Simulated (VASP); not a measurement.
Wanted: the native input for a VASP 6.6.1 run.

- Task: single point
- Functional: revPBE
- Potentials or basis: VASP PAW PBE potentials, release 64 (Ni)
- Cutoff: 600 eV
- k mesh: 15 × 15 × 15
- Occupations: fermi-dirac, width 0.1 eV
- Spin: no spin polarisation
- Dipole correction: no
- Further INCAR settings: ALGO = Normal; EDIFF = 1e-06; NBANDS = 11

The structure of Ni lies in POSCAR:

```
Ni
1.0
    2.4056276361      0.0000000000      0.0000000000
    0.0000000000      2.4056276361      0.0000000000
    0.0000000000      0.0000000000      2.4056276361
Ni
1
Direct
    0.0000000000      0.0000000000      0.0000000000
```

This isn't the form of Ni at room conditions, which is fcc.

These files were run (other wordings do the same):

INCAR

```
PREC = Accurate
ENCUT = 600
EDIFF = 1E-6
ISMEAR = -1
SIGMA = 0.1
LREAL = F
LASPH = T
NELM = 120
ALGO = Normal
ISIF = 2
LWAVE = F
LCHARG = F
GGA = RE
NBANDS = 11
GGA_COMPAT = F
```

KPOINTS

```
regular mesh
0
Gamma
  15 15 15
```

Potentials or basis: VASP PAW PBE potentials, release 64 (Ni).

Launch:

```console
$ cat potpaw_PBE.64/Ni/POTCAR > POTCAR
$ mpirun -np 1 vasp_std > vasp.out
```

Results of the run:

```json
{
  "Pressure": "-8.5 GPa",
  "Band gap on the k mesh": "zero (bands 5 and 6 overlap by 1.00 eV)"
}
```

Caveat: the cell stands under tension; the PAW data sets were made with another functional, which shifts forces and pressure a little; the run has no spin polarisation.

It took 9 s on 1 thread of Intel(R) Xeon(R) Platinum 8488C (Sapphire Rapids) (shared host), peak memory 0.14 GiB.
